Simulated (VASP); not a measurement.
## Fe: single point with PBE

Fe:

```
Fe
1.0
     0.00000    2.46874    2.46874
     2.46874    0.00000    2.46874
     2.46874    2.46874    0.00000
Fe
2
Direct
  0.12500 0.12500 0.12500
  0.87500 0.87500 0.87500
```

This isn't the form of Fe at room conditions, which is bcc.

```yaml
Program: VASP 6.6.1
Task: single point
Functional: PBE
Potentials_or_basis: VASP PAW PBE potentials, release 64 (Fe_sv)
Cutoff: 690 eV
k_mesh: 13 × 13 × 13
Occupations: fermi-dirac, width 0.05 eV
Spin: collinear spin, antiferromagnetic start
Starting_moments: "[2.5, -2.5] μB"
Dipole_correction: no
Further_INCAR_settings: ALGO = Normal; EDIFF = 1e-06; NBANDS = 27
```

```json
{"Pressure": "-6.6 GPa", "Band gap on the k mesh": "zero (filled and empty bands overlap)", "Net moment": "0.00 μB per cell", "Valence electrons inside the program's atomic spheres": "Fe 13.89"}
```

Levels at points of the mesh, in eV from the Fermi level:
Spin up:
```tsv
k point	band 13	band 14	band 15	band 16	band 17	band 18	band 19	band 20
(0.00, 0.00, 0.00)	-2.34	-2.34	-0.37	-0.37	-0.37	1.18	1.18	13.85
```
Spin down:
```csv
k point,band 13,band 14,band 15,band 16,band 17,band 18,band 19,band 20
"(0.00, 0.00, 0.00)",-2.34,-2.34,-0.37,-0.37,-0.37,1.18,1.18,13.85
```

It took 4.3 min on 1 thread of Intel(R) Xeon(R) Platinum 8259CL CPU @ 2.50GHz (Skylake/Cascade Lake) (shared host), peak memory 0.28 GiB.

Caveat: the cell stands under tension; the moments typed at the start vanished in this run.
